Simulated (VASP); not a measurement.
# BaH2 (P6/mmm) in VASP: a series of runs

Runs on BaH2. Level: PBE. Tasks: single point.

All numbers are computed with VASP 6.6.1; they aren't measurements. Logs are shortened: lines on timing, memory, paths and dates and some standing lists are left out, and cuts for length are marked.

**1. The cell of the first run**

Symmetry: P6/mmm, No. 191, hexagonal system. Conventional cell: a = 3.276 Å, b = 3.276 Å, c = 2.973 Å, α = 90.00°, β = 90.00°, γ = 120.00°. Within 3.3 Å of Ba (site symmetry 6/mmm) lie 12 H at 2.41 Å and 8 Ba at 2.97 to 3.28 Å. H (site symmetry -6m2) has 3 H at 1.89 Å and 6 Ba at 2.41 Å within 2.5 Å.

**2. Single point, PBE**

INCAR reads:

```
SYSTEM = BaH2
PREC     = Accurate       ! precision mode
ENCUT    = 500            ! plane-wave cutoff, eV
EDIFF    = 1E-6           ! SCF threshold, eV
ISMEAR   = 0              ! smearing method
SIGMA    = 0.1            ! smearing width, eV
LREAL    = .False.        ! projectors in reciprocal space
LASPH    = .True.         ! aspherical terms in the spheres
NELM     = 120            ! most SCF steps
ALGO     = Normal         ! electronic algorithm
ISIF     = 2              ! what is computed and relaxed
LWAVE    = .False.        ! write WAVECAR
LCHARG   = .False.        ! write CHGCAR
GGA      = PE             ! functional
NBANDS   = 13             ! bands
GGA_COMPAT= .False.
```

KPOINTS reads:

```
Automatic mesh
0
Gamma
  15 15 14
  0 0 0
```

POSCAR reads:

```
BaH2
1.0
    3.2757621876      0.0000000000      0.0000000000
   -1.6378810938      2.8368932712      0.0000000000
    0.0000000000      0.0000000000      2.9732744613
Ba H
1 2
Direct
    0.0000000000      0.0000000000      0.0000000000
    0.3333333333      0.6666666667      0.5000000000
    0.6666666667      0.3333333333      0.5000000000
```

Potentials or basis: VASP PAW PBE potentials, release 64 (Ba_sv, H).

Run with:

```sh
$ cat potpaw_PBE.64/Ba_sv/POTCAR potpaw_PBE.64/H/POTCAR > POTCAR
$ mpirun -np 1 vasp_std > vasp.out
```

OUTCAR:

```text
SYSTEM = BaH2
   PREC = Accurate
   ENCUT = 500
   EDIFF = 1E-6
   ISMEAR = 0
   LREAL = .False.
   LASPH = .True.
   NELM = 120
   ISIF = 2
   GGA = PE

 ion  position               nearest neighbor table
   1  0.000  0.000  0.000-   2 2.41   3 2.41   2 2.41   3 2.41   2 2.41   2 2.41   3 2.41   3 2.41
                             3 2.41   3 2.41   2 2.41   2 2.41
   2  0.333  0.667  0.500-   1 2.41   1 2.41   1 2.41   1 2.41   1 2.41   1 2.41
   3  0.667  0.333  0.500-   1 2.41   1 2.41   1 2.41   1 2.41   1 2.41   1 2.41

  LATTYP: Found a hexagonal cell.
 ALAT       =     3.2757621876
 C/A-ratio  =     0.9076588260

  Lattice vectors:

 A1 = (   3.2757621876,   0.0000000000,   0.0000000000)
 A2 = (  -1.6378810938,   2.8368932712,   0.0000000000)
 A3 = (   0.0000000000,   0.0000000000,   2.9732744613)

Analysis of symmetry for initial positions (statically):
=====================================================================
 Subroutine PRICEL returns:
 Original cell was already a primitive cell.

 Routine SETGRP: Setting up the symmetry group for a
 hexagonal supercell.

 Subroutine GETGRP returns: Found 24 space group operations
 (whereof 24 operations were pure point group operations)
 out of a pool of 24 trial point group operations.

The static configuration has the point symmetry D_6h.

Analysis of symmetry for dynamics (positions and initial velocities):
=====================================================================
 Subroutine PRICEL returns:
 Original cell was already a primitive cell.

 Routine SETGRP: Setting up the symmetry group for a
 hexagonal supercell.

 Subroutine GETGRP returns: Found 24 space group operations
 (whereof 24 operations were pure point group operations)
 out of a pool of 24 trial point group operations.

The dynamic configuration has the point symmetry D_6h.

 Subroutine INISYM returns: Found 24 space group operations
 (whereof 24 operations are pure point group operations),
 and found     1 'primitive' translations

----------------------------------------------------------------------------------------

                                     Primitive cell

  volume of cell :      27.6306

  direct lattice vectors                    reciprocal lattice vectors
     3.275762188  0.000000000  0.000000000     0.305272466  0.176249140  0.000000000
    -1.637881094  2.836893271  0.000000000     0.000000000  0.352498280  0.000000000
     0.000000000  0.000000000  2.973274461     0.000000000  0.000000000  0.336329529

  length of vectors
     3.275762188  3.275762188  2.973274461     0.352498280  0.352498280  0.336329529

  position of ions in fractional coordinates (direct lattice)
     0.000000000  0.000000000  0.000000000
     0.333333333  0.666666667  0.500000000
     0.666666667  0.333333333  0.500000000

  ion indices of the primitive-cell ions
   primitive index   ion index
                 1           1
                 2           2
                 3           3

----------------------------------------------------------------------------------------

 KPOINTS: Automatic mesh

Automatic generation of k-mesh.
 Grid dimensions read from file:
 generate k-points for:   15   15   14

 Generating k-lattice:

  Cartesian coordinates                     Fractional coordinates (reciprocal lattice)
     0.020351498  0.011749943  0.000000000     0.066666667 -0.000000000  0.000000000
     0.000000000  0.023499885  0.000000000     0.000000000  0.066666667  0.000000000
     0.000000000  0.000000000  0.024023538     0.000000000  0.000000000  0.071428571

  Length of vectors
     0.023499885  0.023499885  0.024023538

  Shift w.r.t. Gamma in fractional coordinates (k-lattice)
     0.000000000  0.000000000  0.000000000

 Subroutine IBZKPT returns following result:
 ===========================================

 Found    216 irreducible k-points:

 Following reciprocal coordinates:
            Coordinates               Weight
  0.000000  0.000000  0.000000      1.000000
  0.066667  0.000000  0.000000      6.000000
  0.133333  0.000000  0.000000      6.000000
  0.200000 -0.000000  0.000000      6.000000
  0.266667  0.000000  0.000000      6.000000
  0.333333  0.000000  0.000000      6.000000
[... 16 lines left out ...]
  0.333333  0.200000  0.000000     12.000000
  0.400000  0.200000  0.000000      6.000000
 [... further k-points ...]
   k-points           NKPTS =    216   k-points in BZ     NKDIM =    216   number of bands    NBANDS=     13
   number of dos      NEDOS =    301   number of ions     NIONS =      3
   total plane-waves  NPLWV =  13824
   dimension x,y,z NGX =    24 NGY =   24 NGZ =   24
   dimension x,y,z NGXF=    48 NGYF=   48 NGZF=   48
   ions per type =               1   2
   NGX,Y,Z   is equivalent  to a cutoff of  12.18, 12.18, 13.42 a.u.
   NGXF,Y,Z  is equivalent  to a cutoff of  24.36, 24.36, 26.84 a.u.
 SYSTEM =  BaH2
   PREC   = accura    normal or accurate (medium, high low for compatibility)
   ISTART =      0    job   : 0-new  1-cont  2-samecut
   ICHARG =      2    charge: 1-file 2-atom 10-const
   ISPIN  =      1    spin polarized calculation?
   LNONCOLLINEAR =      F non collinear calculations
   LSORBIT =      F    spin-orbit coupling
   LASPH  =      T    aspherical Exc in radial PAW
   ENCUT  =  500.0 eV  36.75 Ry    6.06 a.u.   5.97  5.97  5.42*2*pi/ulx,y,z
   NELM   =    120;   NELMIN=  2; NELMDL= -5     # of ELM steps
   EDIFF  = 0.1E-05   stopping-criterion for ELM
   LREAL  =      F    real-space projection
   EDIFFG = 0.1E-04   stopping-criterion for IOM
   NSW    =      0    number of steps for IOM
   IBRION =     -1    ionic relax: 0-MD 1-quasi-New 2-CG
   NFREE  =      0    steps in history (QN), initial steepest desc. (CG)
   ISIF   =      2    stress and relaxation
   ISYM   =      2    0-nonsym 1-usesym 2-fastsym
   POTIM  = 0.5000    time-step for ionic-motion
   TEBEG  =    0.0;   TEEND  =   0.0 temperature during run
   PSTRESS=    0.0 pullay stress
   NELECT =      12.0000    total number of electrons
   NUPDOWN=      -1.0000    fix difference up-down
   EMIN   =  10.00;   EMAX   =-10.00  energy-range for DOS
   EFERMI =   0.00;   METHOD = LEGACY
   ISMEAR =     0;   SIGMA  =   0.10  broadening in eV -4-tet -1-fermi 0-gaus
   EFERMI_NEDOS =   21; number of points for ismear=-14 and -15
   IALGO  =     38    algorithm
   IMIX   =      4    mixing-type and parameters
     AMIX     =   0.40;   BMIX     =  1.00
     AMIX_MAG =   1.60;   BMIX_MAG =  1.00
  volume/ion in A,a.u.               =       9.21        62.15
  Fermi-wavevector in a.u.,A,eV,Ry     =   1.239762  2.342811 20.912301  1.537011
  Thomas-Fermi vector in A             =   2.374232
   LORBIT       =      0    0 simple, 1 ext, 2 COOP (PROOUT), +10 PAW based schemes
   GGA     = PE    functional components
   LHFCALC =     F    Hartree Fock is set to
   AEXX    =    0.0000 exact exchange contribution
   IVDW    =     0    specifies the selected vdW correction
   LEPSILON=     F    determine dielectric tensor
   LRPA    =     F    only Hartree local field effects (RPA)
 non-spin polarized calculation
 Gauss-broadening in eV      SIGMA  =   0.10
  energy-cutoff  :      500.00
  volume of cell :       27.63
 maximum number of plane-waves:       720
 NGX is ok and might be reduce to    24
   NGX = 11   NGY = 11   NGZ = 11

 number of electron      12.0000001 magnetization

 Free energy of the ion-electron system (eV)
  ---------------------------------------------------
  ext. energy  EPLUGINS =         0.00000000
  ---------------------------------------------------
  free energy    TOTEN  =        -7.15081544 eV

  energy without entropy =       -7.14905252  energy(sigma->0) =       -7.14993398

 E-fermi :   6.5430     XC(G=0): -11.5023

 val. band max:        6.5395184193   @ k =   0.3333   0.0000   0.5000
 cond. band min:       6.5506460863   @ k =   0.4667   0.0667   0.4286
 fundamental gap:      0.0111276669
 Fermi energy:         6.5430081421

 k-point     1 :       0.0000    0.0000    0.0000
  band No.  band energies     occupation
      1     -22.9453      2.00000
      2      -5.5966      2.00000
      3      -5.5966      2.00000
      4      -5.1406      2.00000
      5      -0.7415      2.00000
      6       5.3435      2.00000
      7       6.9586      0.00000
      8       8.1451      0.00000
      9       8.1451      0.00000
     10      17.1684      0.00000
     11      17.1684      0.00000
     12      18.7539      0.00000
     13      20.9295      0.00000

 k-point     2 :       0.0667    0.0000    0.0000
  band No.  band energies     occupation
      1     -22.9099      2.00000
      2      -5.9307      2.00000
      3      -5.6489      2.00000
      4      -5.1143      2.00000
      5      -0.4709      2.00000
      6       5.4875      2.00000
      7       6.0165      2.00000
      8       8.3527      0.00000
      9       9.2859      0.00000
     10      16.2148      0.00000
     11      17.0840      0.00000
     12      19.7542      0.00000
     13      19.8829      0.00000

 k-point     3 :       0.1333    0.0000    0.0000
  band No.  band energies     occupation
      1     -22.8078      2.00000
      2      -6.7285      2.00000
      3      -5.7922      2.00000
      4      -5.0388      2.00000
      5       0.1375      2.00000
      6       4.8281      2.00000
      7       5.9763      2.00000
      8       8.9594      0.00000
      9      10.9537      0.00000
     10      14.8555      0.00000
     11      16.8587      0.00000
     12      18.4452      0.00000
     13      21.0741      0.00000
[... 305 lines left out ...]
 k-point    23 :       0.3333    0.2000    0.0000
  band No.  band energies     occupation
      1     -21.9640      2.00000
      2      -9.8397      2.00000
      3      -7.9543      2.00000
      4      -4.4439      2.00000
      5       2.8503      2.00000
      6       4.1803      2.00000
      7       7.5510      0.00000
      8      11.2587      0.00000
      9      12.8115      0.00000
     10      13.6129      0.00000
     11      13.7038      0.00000
     12      17.2658      0.00000
     13      21.3541      0.00000

 k-point    24 :       0.4000    0.2000    0.0000
  band No.  band energies     occupation
      1     -21.9254      2.00000
      2      -9.9259      2.00000
      3      -8.0591      2.00000
      4      -4.4179      2.00000
      5       2.8232      2.00000
      6       4.4425      2.00000
      7       7.4576      0.00000
      8      11.1807      0.00000
      9      13.0218      0.00000
     10      13.4713      0.00000
     11      14.1741      0.00000
     12      16.1205      0.00000
     13      22.1009      0.00000

 [... further k-points ...]

------------------------ aborting loop because EDIFF is reached ----------------------------------------

  FORCE on cell =-STRESS in cart. coord.  units (eV):
  Direction    XX          YY          ZZ          XY          YZ          ZX
  --------------------------------------------------------------------------------------
  -------------------------------------------------------------------------------------
  Total        9.2370683      9.2370683      9.4156256      0.0000000      0.0000000      0.0000000
  in kB      535.6170242    535.6170242    545.9707811      0.0000000      0.0000000      0.0000000
  external PRESSURE =     539.0682765 kB  Pullay stress =       0.0000000 kB

 VOLUME and BASIS-vectors are now :
 -----------------------------------------------------------------------------
  energy-cutoff  :      500.00
  volume of cell :       27.63
      direct lattice vectors                 reciprocal lattice vectors
     3.275762188  0.000000000  0.000000000     0.305272466  0.176249140  0.000000000
    -1.637881094  2.836893271  0.000000000     0.000000000  0.352498280  0.000000000
     0.000000000  0.000000000  2.973274461     0.000000000  0.000000000  0.336329529

 POSITION                                       TOTAL-FORCE (eV/Angst)
 -----------------------------------------------------------------------------------
      0.00000      0.00000      0.00000         0.000000      0.000000      0.000000
     -0.00000      1.89126      1.48664         0.000000      0.000000     -0.000000
      1.63788      0.94563      1.48664        -0.000000      0.000000      0.000000
 -----------------------------------------------------------------------------------
    total drift:                               -0.000000      0.000000      0.000000

  FREE ENERGIE OF THE ION-ELECTRON SYSTEM (eV)
  ---------------------------------------------------
  free  energy   TOTEN  =        -7.1508154437 eV

  energy  without entropy=       -7.1490525180  energy(sigma->0) =       -7.14993398
```

Wall time 57 s (1 thread of Intel Xeon (Emerald Rapids), shared host); peak memory 0.2 GiB.

What came out:

```yaml
Free_energy: -7.1508 eV
Pressure: 53.9 GPa
Band_gap_on_the_k_mesh: zero (bands 6 and 7 overlap by 2.04 eV)
```

Stress tensor (GPa, compression positive):
```
53.56  0.00  0.00
 0.00 53.56  0.00
 0.00  0.00 54.60
```

Caveat: the cell stands under pressure; spin-orbit coupling is left out, which moves the levels of the heavy elements.

**3. Single point, PBE**

INCAR reads:

```
SYSTEM = BaH2
  PREC = Accurate
  ENCUT = 500
  EDIFF = 1E-6
  ISMEAR = 0
  SIGMA = 0.1
  LREAL = .FALSE.
  LASPH = .TRUE.
  NELM = 120
  ALGO = Normal
  ISIF = 2
  LWAVE = .FALSE.
  LCHARG = .FALSE.
  GGA = PE
  NBANDS = 13
  GGA_COMPAT = .FALSE.
```

KPOINTS reads:

```
regular mesh
0
G
  6 6 6
  0 0 0
```

POSCAR reads:

```
BaH2
1.0
    3.2710240594      0.0000000000      0.0000000000
   -1.6355120297      2.8327899319      0.0000000000
    0.0000000000      0.0000000000      2.9780433475
Ba H
1 2
Direct
    0.0000000000      0.0000000000      0.0000000000
    0.3333333333      0.6666666667      0.5000000000
    0.6666666667      0.3333333333      0.5000000000
```

Potentials or basis: VASP PAW PBE potentials, release 64 (Ba_sv, H).

Run with:

```sh
$ cat potpaw_PBE.64/Ba_sv/POTCAR potpaw_PBE.64/H/POTCAR > POTCAR
$ mpirun -np 1 vasp_std > vasp.out
```

Run time: 11 s. Hardware: 1 thread of Intel Xeon 8481C, shared host; peak memory 0.14 GiB.

It converged, with:

```yaml
Free_energy: -7.1601 eV
Pressure: 53.9 GPa
Band_gap_on_the_k_mesh: zero (bands 6 and 7 overlap by 2.02 eV)
```

Stress tensor (GPa, compression positive):
```
53.41  0.00  0.00
 0.00 53.41  0.00
 0.00  0.00 54.88
```

Levels at points of the mesh, in eV from the Fermi level:
| k point | band 4 | band 5 | band 6 | band 7 | band 8 | band 9 |
| --- | --- | --- | --- | --- | --- | --- |
| (0.00, 0.00, 0.00) | -11.65 | -7.28 | -1.15 | 0.45 | 1.66 | 1.66 |
| (0.50, 0.00, 0.00) | -10.97 | -5.60 | -1.93 | 0.53 | 4.14 | 8.77 |
| (0.00, 0.00, 0.50) | -11.35 | -3.36 | 0.47 | 2.02 | 3.65 | 3.65 |
| (0.50, 0.00, 0.50) | -12.29 | -8.02 | -2.17 | -0.56 | 1.48 | 10.91 |

Caveat: the k points lie up to 0.37 Å⁻¹ apart, too coarse for converged energies and pressures of a metal; spin-orbit coupling is left out, which moves the levels of the heavy elements.

The gap in the log of VASP goes by the Fermi energy; the results here count the filled bands.